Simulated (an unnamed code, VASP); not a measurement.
ScAl3F in VASP and in the unnamed code

Contents of INCAR:

```
PREC = Accurate
ENCUT = 600
EDIFF = 1E-7
ISMEAR = 0
SIGMA = 0.1
LREAL = False
LASPH = True
NELM = 100
ALGO = Fast
ISIF = 3
LWAVE = False
LCHARG = False
GGA = PE
IBRION = 2
NSW = 100
EDIFFG = -0.01
```

File KPOINTS:

```
Automatic mesh
0
Gamma
  12 12 6
```

File POSCAR:

```
ScAl3F
1.0
    4.5991551030      0.0000000000      0.0000000000
   -2.2995775515      3.9829851551      0.0000000000
    0.0000000000      0.0000000000      8.1970422768
Sc Al F
1 3 1
Direct
    0.0000000000      0.0000000000      0.5000000000
    0.0000000000      0.0000000000      0.8408424127
    0.0000000000      0.0000000000      0.1591575873
    0.3333333333      0.6666666667      0.5000000000
    0.6666666667      0.3333333333      0.5000000000
```

Input for the unnamed code:

```yaml
crystal:
  lattice:
    - [4.599155103, 0.0, 0.0]
    - [-2.2995775515, 3.9829851551, 0.0]
    - [0.0, 0.0, 8.1970422768]
  atoms:
    - { symbol: Sc, position: [0.0, 0.0, 0.5] }
    - { symbol: Al, position: [0.0, 0.0, 0.8408424127] }
    - { symbol: Al, position: [0.0, 0.0, 0.1591575873] }
    - { symbol: Al, position: [0.3333333333, 0.6666666667, 0.5] }
    - { symbol: F, position: [0.6666666667, 0.3333333333, 0.5] }
basis:
  ecutwfc: 420
kpoints:
  mp_grid: { grid: [12, 12, 6] }
hamiltonian:
  xc: pbe
scf:
  occupations: { method: gaussian, width: 0.1 }
output:
  forces: true
  stress: true
  eigenvalues: true
  write_density: true
  write_potential: true
  elf: true
  volumetric_format: npy
relax:
  adjacent_minimum: "off"
  f_tol: 0.01
  max_steps: 80
  cell: { stress_tol: 0.05 }
```

Alike in both runs: task relaxation of cell and atoms; functional PBE; k mesh 12 × 12 × 6; occupations gaussian, width 0.1 eV; no spin polarisation.

|  | VASP | unnamed code |
| --- | --- | --- |
| version | VASP 6.6.1 | unnamed code |
| potentials or method | VASP PAW PBE potentials, release 64 (Sc_sv, Al, F) | scalar-relativistic, plane waves, PAW |
| plane-wave cutoff (eV) | 600 | 420 |
| valence electrons in the cell | 27 | 27 |

The unnamed code gave:

- gap on the k mesh at the Fermi level, each at its own relaxed structure (eV): none
- relaxed volume (Å³/atom): 30.42
- relaxed length of the cell vector where the two differ most in proportion (Å): 4.620

Estimate VASP's values.

gap on the k mesh at the Fermi level, each at its own relaxed structure (eV): none; relaxed volume (Å³/atom): 30.40; relaxed length of the cell vector where the two differ most in proportion (Å): 4.618.

A gap of «none» marks a metal or a gap that the smearing closes.

Run times:

|  | VASP | unnamed code |
| --- | --- | --- |
| wall time | not given | 98 s |
| run on | 1 core | 1 thread |
| processor | virtual AMD Turin | Intel Xeon at 2.7 GHz |
| launch command | `mpirun -np 1 vasp_std > vasp.out` | `dft run input.yaml --threads 1 --pin off --max-ram 2560MiB --backend cpu --events-out ev --progress --plain --runs-dir out` |

Each time is that of a single run on a host shared with other jobs, which can slow it. The unnamed code's time covers its whole relaxation, of 4 steps. The unnamed code was a development build.
